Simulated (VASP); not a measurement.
# Al2O3 (R3m) in VASP: a series of runs, part 3 of 3

VASP 6.6.1.

## (5) Single point, LDA

Input file INCAR:

```
SYSTEM = Al2O3
  PREC = Accurate
  ENCUT = 600
  EDIFF = 1E-6
  ISMEAR = 0
  SIGMA = 0.01
  LREAL = .FALSE.
  LASPH = .TRUE.
  NELM = 120
  ALGO = Normal
  ISIF = 2
  LWAVE = .FALSE.
  LCHARG = .FALSE.
  GGA = CA
  NBANDS = 20
  GGA_COMPAT = .FALSE.
```

Input file KPOINTS:

```
regular mesh
0
G
  7 7 7
  0 0 0
```

Input file POSCAR:

```
Al2O3
1.0
    1.5008430000      0.8665120000      5.7667140000
   -1.5008430000      0.8665120000      5.7667140000
    0.0000000000     -1.7330250000      5.7667140000
Al O
2 3
Direct
    0.8070610000      0.8070610000      0.8070610000
    0.3067400000      0.3067400000      0.3067400000
    0.9718270000      0.9718270000      0.9718270000
    0.4178760000      0.4178760000      0.4178760000
    0.1934950000      0.1934950000      0.1934950000
```

Potentials or basis: VASP PAW LDA potentials, release 64 (Al, O).

The run is started by

```bash
cat potpaw_LDA.64/Al/POTCAR potpaw_LDA.64/O/POTCAR > POTCAR
mpirun -np 1 vasp_std > vasp.out
```

OUTCAR:

```text
SYSTEM = Al2O3
   PREC = Accurate
   ENCUT = 600
   EDIFF = 1E-6
   ISMEAR = 0
   LREAL = .FALSE.
   LASPH = .TRUE.
   NELM = 120
   ISIF = 2
   GGA = CA

 ion  position               nearest neighbor table
   1  0.807  0.807  0.807-   5 1.96   5 1.96   5 1.96   4 1.98   4 1.98   4 1.98   2 3.36   2 3.36
                             2 3.36
   2  0.307  0.307  0.307-   3 1.73   3 1.73   3 1.73   4 1.92   5 1.96   1 3.36   1 3.36   1 3.36

   3  0.972  0.972  0.972-   2 1.73   2 1.73   2 1.73
   4  0.418  0.418  0.418-   2 1.92   1 1.98   1 1.98   1 1.98
   5  0.193  0.193  0.193-   2 1.96   1 1.96   1 1.96   1 1.96

  LATTYP: Found a trigonal (rhomboedric) cell.
 ALAT       =     6.0214917682
 COS(alpha) =     0.8757511207

  Lattice vectors:

 A1 = (   1.5008430000,   0.8665120000,   5.7667140000)
 A2 = (  -1.5008430000,   0.8665120000,   5.7667140000)
 A3 = (   0.0000000000,  -1.7330250000,   5.7667140000)

Analysis of symmetry for initial positions (statically):
=====================================================================
 Subroutine PRICEL returns:
 Original cell was already a primitive cell.

 Routine SETGRP: Setting up the symmetry group for a
 trigonal (rhombohedral) supercell.

 Subroutine GETGRP returns: Found  6 space group operations
 (whereof  6 operations were pure point group operations)
 out of a pool of 12 trial point group operations.

The static configuration has the point symmetry C_3v.

Analysis of symmetry for dynamics (positions and initial velocities):
=====================================================================
 Subroutine PRICEL returns:
 Original cell was already a primitive cell.

 Routine SETGRP: Setting up the symmetry group for a
 trigonal (rhombohedral) supercell.

 Subroutine GETGRP returns: Found  6 space group operations
 (whereof  6 operations were pure point group operations)
 out of a pool of 12 trial point group operations.

[... 119 lines left out ...]
   EMIN   =  10.00;   EMAX   =-10.00  energy-range for DOS
   EFERMI =   0.00;   METHOD = LEGACY
   ISMEAR =     0;   SIGMA  =   0.01  broadening in eV -4-tet -1-fermi 0-gaus
   EFERMI_NEDOS =   21; number of points for ismear=-14 and -15
   IALGO  =     38    algorithm
   IMIX   =      4    mixing-type and parameters
     AMIX     =   0.40;   BMIX     =  1.00
     AMIX_MAG =   1.60;   BMIX_MAG =  1.00
  volume/ion in A,a.u.               =       9.00        60.73
  Fermi-wavevector in a.u.,A,eV,Ry     =   1.327645  2.508886 23.982196  1.762642
  Thomas-Fermi vector in A             =   2.456942
   LORBIT       =      0    0 simple, 1 ext, 2 COOP (PROOUT), +10 PAW based schemes
   GGA     = CA    functional components
   LHFCALC =     F    Hartree Fock is set to
   AEXX    =    0.0000 exact exchange contribution
   IVDW    =     0    specifies the selected vdW correction
   LEPSILON=     F    determine dielectric tensor
   LRPA    =     F    only Hartree local field effects (RPA)
 non-spin polarized calculation
 Gauss-broadening in eV      SIGMA  =   0.01
  energy-cutoff  :      600.00
  volume of cell :       45.00
 maximum number of plane-waves:      1523
   NGX = 23   NGY = 23   NGZ = 23

 number of electron      24.0000000 magnetization

 Free energy of the ion-electron system (eV)
  ---------------------------------------------------
  ext. energy  EPLUGINS =         0.00000000
  ---------------------------------------------------
  free energy    TOTEN  =       -40.97046464 eV

  energy without entropy =      -40.97046464  energy(sigma->0) =      -40.97046464

 E-fermi :   6.1018     XC(G=0): -11.8383

 val. band max:        6.0249026078   @ k =   0.0000   0.0000   0.0000
 cond. band min:      10.2460103783   @ k =   0.0000   0.0000   0.0000
 fundamental gap:      4.2211077706
 Fermi energy:         6.1017840455

 k-point     1 :       0.0000    0.0000    0.0000
  band No.  band energies     occupation
      1     -13.5921      2.00000
      2     -11.7861      2.00000
      3     -10.6159      2.00000
      4       0.9582      2.00000
      5       1.5131      2.00000
      6       2.1167      2.00000
[... 541 lines left out ...]
     19      19.8520      0.00000
     20      20.0402      0.00000

 [... further k-points ...]
[... 5 lines left out ...]
  --------------------------------------------------------------------------------------
  -------------------------------------------------------------------------------------
  Total       -0.8222243     -0.8222247     -1.2064074      0.0000000      0.0000001      0.0000000
  in kB      -29.2759654    -29.2759805    -42.9551163      0.0000000      0.0000025      0.0000000
  external PRESSURE =     -33.8356874 kB  Pullay stress =       0.0000000 kB

 VOLUME and BASIS-vectors are now :
 -----------------------------------------------------------------------------
  energy-cutoff  :      600.00
  volume of cell :       45.00
      direct lattice vectors                 reciprocal lattice vectors
     1.500843000  0.866512000  5.766714000     0.333146105  0.192341944  0.057803005
    -1.500843000  0.866512000  5.766714000    -0.333146105  0.192341944  0.057803005
     0.000000000 -1.733025000  5.766714000     0.000000000 -0.384683888  0.057802972

 POSITION                                       TOTAL-FORCE (eV/Angst)
 -----------------------------------------------------------------------------------
      0.00000     -0.00000     13.96227         0.000000      0.000000     -0.020008
      0.00000     -0.00000      5.30665         0.000000     -0.000000      0.002180
      0.00000     -0.00000     16.81275         0.000000      0.000000     -0.001820
      0.00000     -0.00000      7.22931         0.000000     -0.000000      0.014884
      0.00000     -0.00000      3.34749         0.000000     -0.000000      0.004765
 -----------------------------------------------------------------------------------
    total drift:                               -0.000000      0.000029     -0.000116

  FREE ENERGIE OF THE ION-ELECTRON SYSTEM (eV)
  ---------------------------------------------------
  free  energy   TOTEN  =       -40.9704646417 eV

  energy  without entropy=      -40.9704646417  energy(sigma->0) =      -40.97046464
```

OSZICAR:

```text
N       E                     dE             d eps       ncg     rms          rms(c)
DAV:   1     0.871104670106E+02    0.87110E+02   -0.13599E+04  1760   0.126E+03
DAV:   2    -0.406178988387E+02   -0.12773E+03   -0.12439E+03  1996   0.253E+02
DAV:   3    -0.457586490914E+02   -0.51408E+01   -0.51239E+01  2372   0.499E+01
DAV:   4    -0.457835673201E+02   -0.24918E-01   -0.24915E-01  2160   0.385E+00
DAV:   5    -0.457837359654E+02   -0.16865E-03   -0.16864E-03  2296   0.318E-01    0.130E+01
DAV:   6    -0.411133019397E+02    0.46704E+01   -0.14332E+01  2024   0.264E+01    0.490E+00
DAV:   7    -0.410319071280E+02    0.81395E-01   -0.38757E-01  2032   0.411E+00    0.238E+00
DAV:   8    -0.409788914951E+02    0.53016E-01   -0.35186E-02  2168   0.179E+00    0.825E-01
DAV:   9    -0.409703912181E+02    0.85003E-02   -0.84094E-03  2284   0.787E-01    0.167E-01
DAV:  10    -0.409704812491E+02   -0.90031E-04   -0.49783E-04  2052   0.164E-01    0.701E-02
DAV:  11    -0.409704637308E+02    0.17518E-04   -0.57644E-05  2252   0.729E-02    0.334E-02
DAV:  12    -0.409704646213E+02   -0.89054E-06   -0.13531E-05  2092   0.289E-02    0.784E-03
DAV:  13    -0.409704646417E+02   -0.20373E-07   -0.10843E-06  1500   0.920E-03
   1 F= -.40970465E+02 E0= -.40970465E+02  d E =-.351598E-30
```

stdout:

```text
POSCAR found type information on POSCAR AlO
 POSCAR found :  2 types and       5 ions
 scaLAPACK will be used
 LDA part: xc-table for (Slater(with rela. corr.)+CA(PZ))
 , standard interpolation
 POSCAR, INCAR and KPOINTS ok, starting setup
 FFT: planning ... GRIDC
 FFT: planning ... GRID_SOFT
 FFT: planning ... GRID
 WAVECAR not read
 entering main loop
```

Wall time 92 s (1 thread of Intel Xeon (Emerald Rapids), shared host); peak memory 0.25 GiB.

What came out:

```yaml
Free_energy: -40.9705 eV
Pressure: -3.4 GPa
Largest_force: 0.020 eV/Å
Band_gap_on_the_k_mesh: 4.22 eV
```

Forces in eV/Å, atoms in the order of the input:
```
Al   0.000  0.000 -0.020
Al   0.000  0.000  0.002
O    0.000  0.000 -0.002
O    0.000  0.000  0.015
O    0.000  0.000  0.005
```

Stress tensor (GPa, compression positive):
```
-2.93  0.00  0.00
 0.00 -2.93  0.00
 0.00  0.00 -4.30
```

Levels at points of the mesh, in eV from the valence-band top:
```csv
k point,band 10,band 11,band 12,band 13,band 14,band 15
"(0.00, 0.00, 0.00)",-1.04,-1.04,0.00,4.22,7.51,7.68
```

Caveat: the cell stands under tension. A k mesh can miss the band edges.

## (6) Summary

| k mesh | gap on the mesh (eV) | pressure (GPa) | largest force (eV/Å) |
| --- | --- | --- | --- |
| 5 × 5 × 5 | 4.22 | -3.4 | 0.02 |
| 8 × 8 × 8 | 4.22 | -3.4 | 0.02 |
| 7 × 7 × 7 | 4.22 | -3.4 | 0.02 |

Alike in all rows: task single point; level LDA; potentials or basis VASP PAW LDA potentials, release 64 (Al, O); no spin polarisation; cell as given; cutoff (eV) 600; smearing gaussian 0.01 eV.

Caveats: some runs use coarse meshes; the cell stands under tension (at least some runs).

Total energies depend on the potentials used, so only differences within one code and one set of settings carry meaning.
